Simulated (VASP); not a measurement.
# H3C2N in VASP: single point with PBE+D3(BJ)

Aim: the single point of H3C2N with PBE+D3(BJ).

All numbers are computed with VASP 6.6.1; they aren't measurements. Logs are shortened: lines on timing, memory, paths and dates and some standing lists are left out, and cuts for length are marked.

### 1 The cell of the first run

The cell holds a disordered packing, 36 atoms: a = 8.052 Å, b = 8.052 Å, c = 8.052 Å, α = 90.00°, β = 90.00°, γ = 90.00°.

### 2 Single point, PBE+D3(BJ)

File INCAR:

```
SYSTEM = H3C2N
ALGO     = Normal         ! electronic algorithm
EDIFF    = 1E-6           ! SCF threshold, eV
ENCUT    = 520            ! plane-wave cutoff, eV
GGA      = PE             ! functional
GGA_COMPAT= .False.      
ISIF     = 2              ! what is computed and relaxed
ISMEAR   = -1             ! smearing method
IVDW     = 12             ! dispersion correction
LASPH    = .True.         ! aspherical terms in the spheres
LCHARG   = .False.        ! write CHGCAR
LREAL    = Auto         
LWAVE    = .False.        ! write WAVECAR
NBANDS   = 72             ! bands
NELM     = 120            ! most SCF steps
PREC     = Accurate       ! precision mode
SIGMA    = 0.05           ! smearing width, eV
```

File KPOINTS:

```
k-points
0
Gamma
  1 1 1
  0 0 0
```

File POSCAR:

```
H3C2N
1.0
    8.0517480000      0.0000000000      0.0000000000
    0.0000000000      8.0517480000      0.0000000000
    0.0000000000      0.0000000000      8.0517480000
C N H
12 6 18
Direct
    0.3942373755      0.2308567034      0.2996740584
    0.4610427450      0.2829696111      0.4772752451
    0.2772441462      0.7643930237      0.5307543157
    0.3286491331      0.7102308716      0.3698203173
    0.8827151570      0.5861708538      0.4730277202
    0.9273638470      0.6839384442      0.3190735726
    0.7966841486      0.1495824261      0.9898595932
    0.6452636123      0.0634768997      0.8990842734
    0.8551683436      0.0750520260      0.4132270409
    0.7347224478     -0.0613282979      0.4399417369
    0.2003912691      0.3573137162      0.8803057423
    0.1467755821      0.3125656690      0.7128017419
    0.5178502854      0.3413047701      0.6082902744
    0.3570777426      0.6811191806      0.2337504850
    0.9833641093      0.7208496838      0.1826311504
    0.5203466378      0.0483249103      0.8260318132
    0.6381347255     -0.1476822176      0.4989599774
    0.1045114676      0.2773435035      0.5717764639
    0.3218928362      0.3395535976      0.2358121491
    0.5051449698      0.2146242033      0.2110845993
    0.2995250224      0.1132052320      0.3122551774
    0.3302761090      0.6975503953      0.6308568028
    0.2980595021      0.8751143230      0.5789550294
    0.1390381318      0.7473656652      0.5447388567
    0.8709661554      0.6493372619      0.5914492108
    0.7493279720      0.5731302073      0.4542988678
    0.9595183555      0.4567207021      0.4911728484
    0.7362624861      0.2436986354      1.0849817953
    0.8730526589      0.0444748147      1.0615831494
    0.8930979956      0.2117180021      0.9094546923
    0.9481419438      0.0955444706      0.5049214158
    0.9102868098      0.0388487071      0.2847083639
    0.7877295713      0.1976713628      0.4364021328
    0.1055919783      0.4345267636      0.9441676515
    0.2058807603      0.2549881094      0.9468627185
    0.3177198293      0.4027448450      0.9166332578
```

Potentials or basis: VASP PAW PBE potentials, release 64 (C, N, H).

Started as:

```bash
> cat potpaw_PBE.64/C/POTCAR potpaw_PBE.64/N/POTCAR potpaw_PBE.64/H/POTCAR > POTCAR
> mpirun -np 1 vasp_gam > vasp.out
```

OUTCAR:

```text
SYSTEM = H3C2N
   EDIFF = 1E-6
   ENCUT = 520
   GGA = PE
   ISIF = 2
   ISMEAR = -1
   IVDW = 12
   LASPH = .True.
   LREAL = Auto
   NELM = 120
   PREC = Accurate
 IVDW          = 12

 ion  position               nearest neighbor table
   1  0.394  0.231  0.300-  20 1.15  19 1.17  21 1.22   2 1.58
   2  0.461  0.283  0.477-  13 1.24   1 1.58
   3  0.277  0.764  0.531-  23 0.99  22 1.06  24 1.13   4 1.43
   4  0.329  0.710  0.370-  14 1.14   3 1.43
   5  0.883  0.586  0.473-  25 1.08  26 1.09  27 1.22   6 1.51
   6  0.927  0.684  0.319-  15 1.22   5 1.51
   7  0.797  0.150  0.990-  30 1.13  28 1.18  29 1.19   8 1.58
   8  0.645  0.063  0.899-  16 1.17   7 1.58
   9  0.855  0.075  0.413-  31 1.06  33 1.14  32 1.16  10 1.48
  10  0.735  0.939  0.440-  17 1.15   9 1.48
  11  0.200  0.357  0.880-  35 0.98  36 1.05  34 1.11  12 1.46
  12  0.147  0.313  0.713-  18 1.22  11 1.46
  13  0.518  0.341  0.608-   2 1.24
  14  0.357  0.681  0.234-   4 1.14
  15  0.983  0.721  0.183-   6 1.22
  16  0.520  0.048  0.826-   8 1.17
  17  0.638  0.852  0.499-  10 1.15
  18  0.105  0.277  0.572-  12 1.22
[... 16 lines left out ...]
  35  0.206  0.255  0.947-  11 0.98
  36  0.318  0.403  0.917-  11 1.05

  LATTYP: Found a simple cubic cell.
 ALAT       =     8.0517480000

  Lattice vectors:

 A1 = (   8.0517480000,   0.0000000000,   0.0000000000)
 A2 = (   0.0000000000,   8.0517480000,   0.0000000000)
 A3 = (   0.0000000000,   0.0000000000,   8.0517480000)

Analysis of symmetry for initial positions (statically):
=====================================================================
 Subroutine PRICEL returns:
 Original cell was already a primitive cell.

 Routine SETGRP: Setting up the symmetry group for a
 simple cubic supercell.

 Subroutine GETGRP returns: Found  1 space group operations
 (whereof  1 operations were pure point group operations)
 out of a pool of 48 trial point group operations.

The static configuration has the point symmetry C_1 .

Analysis of symmetry for dynamics (positions and initial velocities):
=====================================================================
 Subroutine PRICEL returns:
 Original cell was already a primitive cell.

 Routine SETGRP: Setting up the symmetry group for a
 simple cubic supercell.

 Subroutine GETGRP returns: Found  1 space group operations
 (whereof  1 operations were pure point group operations)
 out of a pool of 48 trial point group operations.

The dynamic configuration has the point symmetry C_1 .

 Subroutine INISYM returns: Found  1 space group operations
 (whereof  1 operations are pure point group operations),
 and found     1 'primitive' translations

----------------------------------------------------------------------------------------

                                     Primitive cell

  volume of cell :     522.0000

  direct lattice vectors                    reciprocal lattice vectors
     8.051748000  0.000000000  0.000000000     0.124196634  0.000000000  0.000000000
     0.000000000  8.051748000  0.000000000     0.000000000  0.124196634  0.000000000
     0.000000000  0.000000000  8.051748000     0.000000000  0.000000000  0.124196634

  length of vectors
     8.051748000  8.051748000  8.051748000     0.124196634  0.124196634  0.124196634

  position of ions in fractional coordinates (direct lattice)
     0.394237375  0.230856703  0.299674058
     0.461042745  0.282969611  0.477275245
     0.277244146  0.764393024  0.530754316
     0.328649133  0.710230872  0.369820317
     0.882715157  0.586170854  0.473027720
     0.927363847  0.683938444  0.319073573
[... 28 lines left out ...]
     0.205880760  0.254988109  0.946862719
     0.317719829  0.402744845  0.916633258

  ion indices of the primitive-cell ions
   primitive index   ion index
                 1           1
                 2           2
                 3           3
                 4           4
                 5           5
                 6           6
[... 28 lines left out ...]
                35          35
                36          36

----------------------------------------------------------------------------------------

 KPOINTS: k-points

Automatic generation of k-mesh.
 Grid dimensions read from file:
 generate k-points for:    1    1    1

 Generating k-lattice:

  Cartesian coordinates                     Fractional coordinates (reciprocal lattice)
     0.124196634  0.000000000  0.000000000     1.000000000  0.000000000  0.000000000
     0.000000000  0.124196634  0.000000000     0.000000000  1.000000000  0.000000000
     0.000000000  0.000000000  0.124196634     0.000000000  0.000000000  1.000000000

  Length of vectors
     0.124196634  0.124196634  0.124196634

  Shift w.r.t. Gamma in fractional coordinates (k-lattice)
     0.000000000  0.000000000  0.000000000

 Subroutine IBZKPT returns following result:
 ===========================================

 Found      1 irreducible k-points:

 Following reciprocal coordinates:
            Coordinates               Weight
  0.000000  0.000000  0.000000      1.000000
   k-points           NKPTS =      1   k-points in BZ     NKDIM =      1   number of bands    NBANDS=     72
   number of dos      NEDOS =    301   number of ions     NIONS =     36
   total plane-waves  NPLWV = 216000
   dimension x,y,z NGX =    60 NGY =   60 NGZ =   60
   dimension x,y,z NGXF=   120 NGYF=  120 NGZF=  120
   ions per type =              12   6  18
   NGX,Y,Z   is equivalent  to a cutoff of  12.39, 12.39, 12.39 a.u.
   NGXF,Y,Z  is equivalent  to a cutoff of  24.78, 24.78, 24.78 a.u.
 SYSTEM =  H3C2N
   PREC   = accura    normal or accurate (medium, high low for compatibility)
   ISTART =      0    job   : 0-new  1-cont  2-samecut
   ICHARG =      2    charge: 1-file 2-atom 10-const
   ISPIN  =      1    spin polarized calculation?
   LNONCOLLINEAR =      F non collinear calculations
   LSORBIT =      F    spin-orbit coupling
   LASPH  =      T    aspherical Exc in radial PAW
   ENCUT  =  520.0 eV  38.22 Ry    6.18 a.u.  14.97 14.97 14.97*2*pi/ulx,y,z
   NELM   =    120;   NELMIN=  2; NELMDL= -5     # of ELM steps
   EDIFF  = 0.1E-05   stopping-criterion for ELM
   LREAL  =      T    real-space projection
   EDIFFG = 0.1E-04   stopping-criterion for IOM
   NSW    =      0    number of steps for IOM
   IBRION =     -1    ionic relax: 0-MD 1-quasi-New 2-CG
   NFREE  =      0    steps in history (QN), initial steepest desc. (CG)
   ISIF   =      2    stress and relaxation
   ISYM   =      2    0-nonsym 1-usesym 2-fastsym
   POTIM  = 0.5000    time-step for ionic-motion
   TEBEG  =    0.0;   TEEND  =   0.0 temperature during run
   PSTRESS=    0.0 pullay stress
   NELECT =      96.0000    total number of electrons
   NUPDOWN=      -1.0000    fix difference up-down
   EMIN   =  10.00;   EMAX   =-10.00  energy-range for DOS
   EFERMI =   0.00;   METHOD = LEGACY
   ISMEAR =    -1;   SIGMA  =   0.05  broadening in eV -4-tet -1-fermi 0-gaus
   EFERMI_NEDOS =   21; number of points for ismear=-14 and -15
   IALGO  =     38    algorithm
   IMIX   =      4    mixing-type and parameters
     AMIX     =   0.40;   BMIX     =  1.00
     AMIX_MAG =   1.60;   BMIX_MAG =  1.00
  volume/ion in A,a.u.               =      14.50        97.85
  Fermi-wavevector in a.u.,A,eV,Ry     =   0.930983  1.759303 11.792568  0.866729
  Thomas-Fermi vector in A             =   2.057429
   LORBIT       =      0    0 simple, 1 ext, 2 COOP (PROOUT), +10 PAW based schemes
   GGA     = PE    functional components
   LHFCALC =     F    Hartree Fock is set to
   AEXX    =    0.0000 exact exchange contribution
   IVDW    =    12    specifies the selected vdW correction
   LEPSILON=     F    determine dielectric tensor
   LRPA    =     F    only Hartree local field effects (RPA)
 non-spin polarized calculation
  energy-cutoff  :      520.00
  volume of cell :      522.00
 maximum number of plane-waves:      6999
 NGX is ok and might be reduce to    60

 number of electron      96.0000003 magnetization

 Free energy of the ion-electron system (eV)
  ---------------------------------------------------
  ext. energy  EPLUGINS =         0.00000000
  ---------------------------------------------------
  free energy    TOTEN  =      -216.12867705 eV

  energy without entropy =     -216.12867705  energy(sigma->0) =     -216.12867705

 E-fermi :  -2.9427     XC(G=0):  -6.2199

 val. band max:       -4.1594852449   @ k =   0.0000   0.0000   0.0000
 cond. band min:       1.0987320939   @ k =   0.0000   0.0000   0.0000
 fundamental gap:      5.2582173388
 Fermi energy:        -2.9427464417

 k-point     1 :       0.0000    0.0000    0.0000
  band No.  band energies     occupation
      1     -19.7857      2.00000
      2     -19.6644      2.00000
      3     -19.3750      2.00000
      4     -19.2721      2.00000
      5     -18.9008      2.00000
      6     -18.7613      2.00000
[... 52 lines left out ...]
     59       3.0394      0.00000
     60       3.1543      0.00000
 [bands above 60 left out]

------------------------ aborting loop because EDIFF is reached ----------------------------------------

 Edisp (eV)   -1.67541

 E8    (eV) :    -0.4077

  FORCE on cell =-STRESS in cart. coord.  units (eV):
  Direction    XX          YY          ZZ          XY          YZ          ZX
  --------------------------------------------------------------------------------------
  -------------------------------------------------------------------------------------
  Total      -6.75613    -2.47421   -23.15181     0.38305    -6.98331    -3.73747
  in kB     -20.73663    -7.59411   -71.05998     1.17570   -21.43390   -11.47143
  external pressure =      -33.13 kB  Pullay stress =        0.00 kB

 VOLUME and BASIS-vectors are now :
 -----------------------------------------------------------------------------
  energy-cutoff  :      520.00
  volume of cell :      522.00
      direct lattice vectors                 reciprocal lattice vectors
     8.051748000  0.000000000  0.000000000     0.124196634  0.000000000  0.000000000
     0.000000000  8.051748000  0.000000000     0.000000000  0.124196634  0.000000000
     0.000000000  0.000000000  8.051748000     0.000000000  0.000000000  0.124196634

 POSITION                                       TOTAL-FORCE (eV/Angst)
 -----------------------------------------------------------------------------------
      3.17430      1.85880      2.41290        -0.665265      0.083172      0.805574
      3.71220      2.27840      3.84290         1.465269      2.231220      2.653619
      2.23230      6.15470      4.27350        -2.814919     -3.937056     -0.649481
      2.64620      5.71860      2.97770        -0.304589      1.433931      2.178161
      7.10740      4.71970      3.80870         0.474189     -1.197611     -1.192473
      7.46690      5.50690      2.56910         2.464977     -0.405200     -2.977544
[... 28 lines left out ...]
      1.65770      2.05310      7.62390        -0.302903     -4.764902      2.615235
      2.55820      3.24280      7.38050         1.651640      1.282769     -1.039574
 -----------------------------------------------------------------------------------
    total drift:                               -0.039034     -0.013784      0.010341

  FREE ENERGIE OF THE ION-ELECTRON SYSTEM (eV)
  ---------------------------------------------------
  free  energy   TOTEN  =      -217.8040898235 eV

  energy  without entropy=     -217.8040898234  energy(sigma->0) =     -217.80408982
```

It took 94 s on 1 thread of Intel Xeon 8481C, shared host; peak memory 0.47 GiB.

Results:

```
Free energy                : -217.8041 eV
Pressure                   : -3.3 GPa
Largest force              : 6.840 eV/Å
Band gap on the k mesh     : 5.26 eV
Dispersion energy per atom : -0.047 eV
```

Forces in eV/Å, atoms in the order of the input:
```
C   -0.665  0.083  0.806
C    1.465  2.231  2.654
C   -2.815 -3.937 -0.649
C   -0.305  1.434  2.178
C    0.474 -1.198 -1.192
C    2.465 -0.405 -2.978
C   -0.821 -1.772  1.121
C    1.724  2.281  0.526
C   -1.594 -0.629 -2.085
C    2.263  2.913  0.603
C   -2.363  2.827 -1.766
C   -0.313 -0.538 -4.186
N   -2.367 -2.596 -5.869
N    0.718 -1.012 -2.448
N   -2.287 -0.763  4.567
N    0.440 -0.569  0.536
N   -1.811 -1.739  0.495
N    1.490  1.272  5.153
H    0.798 -1.136  1.401
H   -1.128 -0.452  1.174
H    2.141  2.080 -0.307
H    0.702 -1.529  0.722
H    1.267  5.026  0.529
H    0.740 -0.085 -0.261
H    0.820  0.690  0.204
H   -0.470 -0.959 -0.176
H   -1.417  2.426 -0.710
H    1.123 -1.376 -1.407
H   -1.399  1.651 -1.038
H   -1.255 -0.370  0.105
H    0.983 -0.968  0.759
H   -0.347  1.411  1.594
H    0.229 -0.894 -1.227
H    0.163  0.085 -0.402
H   -0.303 -4.765  2.615
H    1.652  1.283 -1.040
```

Caveat: the k points lie up to 0.78 Å⁻¹ apart.
